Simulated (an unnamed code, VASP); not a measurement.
## TaRu in VASP and in the unnamed code

File INCAR:

```
  ALGO = Normal
  EDIFF = 1E-8
  ENCUT = 400
  GGA = CA
  GGA_COMPAT = False
  ISIF = 2
  ISMEAR = -1
  LASPH = True
  LCHARG = False
  LEFG = True
  LREAL = False
  LWAVE = False
  NBANDS = 20
  NELM = 120
  PREC = Accurate
  SIGMA = 0.05
```

Contents of KPOINTS:

```
k-points
0
Gamma
  11 11 10
```

File POSCAR:

```
TaRu
1.0
    3.0224700000      0.0000000000      0.0000000000
    0.0000000000      3.0224700000      0.0000000000
    0.0000000000      0.0000000000      3.3890000000
Ta Ru
1 1
Direct
    0.5000000000      0.5000000000      0.5000000000
    0.0000000000      0.0000000000      0.0000000000
```

Input for the unnamed code:

```yaml
crystal:
  lattice:
    - [3.02247, 0.0, 0.0]
    - [0.0, 3.02247, 0.0]
    - [0.0, 0.0, 3.389]
  atoms:
    - { symbol: Ta, position: [0.5, 0.5, 0.5] }
    - { symbol: Ru, position: [0.0, 0.0, 0.0] }
kpoints:
  mp_grid: { grid: [11, 11, 10] }
scf:
  occupations: { method: fermi_dirac, width: 0.05 }
hamiltonian:
  xc: lda
  pseudopotentials: { kind: all_electron, datasets: crystal }
output:
  forces: true
  stress: true
  eigenvalues: true
  efg: { contact_densities: true }
```

Change from the starting cell: equal xx and yy strain of -1 %.

Alike in both runs: task electric field gradients; functional LDA; k mesh 11 × 11 × 10; occupations fermi-dirac, width 0.05 eV; no spin polarisation.

|  | VASP | unnamed code |
| --- | --- | --- |
| version | VASP 6.6.1 | unnamed code |
| potentials or method | VASP PAW LDA potentials, release 64 (Ta_pv, Ru_pv), cutoff 400 eV | all-electron PAW with datasets made for the crystal, scalar-relativistic |

VASP gave:

| Quantity | Value |
| --- | --- |
| pressure (GPa) | -4.7 |
| traceless stress, the component that is largest in VASP (GPa) | 0.04 |
| size of Vzz on the site where it differs most (V/Å²) | 31.1 |

**Question.** What did the unnamed code give for the same quantities?

**Answer.** Pressure (GPa): -5.2; traceless stress, the component that is largest in VASP (GPa): 0.12; size of Vzz on the site where it differs most (V/Å²): 24.3.

LDA's correlation is that of Perdew and Zunger in VASP and of Perdew and Wang (1992) in the unnamed code. The unnamed code ran all-electron here, and VASP with PAW potentials.

Neither program's run includes spin-orbit coupling.

Cost of the runs:

|  | VASP | unnamed code |
| --- | --- | --- |
| wall time | not given | 44 s |
| run on | 1 core | 1 thread |
| processor | Intel Xeon 8481C | Arm Neoverse V1 |
| launch command | `mpirun -np 1 vasp_std > vasp.out` | `dft run input.yaml --threads 1 --pin off --max-ram 3072MiB --backend cpu --events-out ev --progress --plain --runs-dir out` |

Each time is that of a single run on a shared host, so it is rough. A run may also have computed things that aren't shown. The unnamed code was a development build. These times show the scale of the cost.
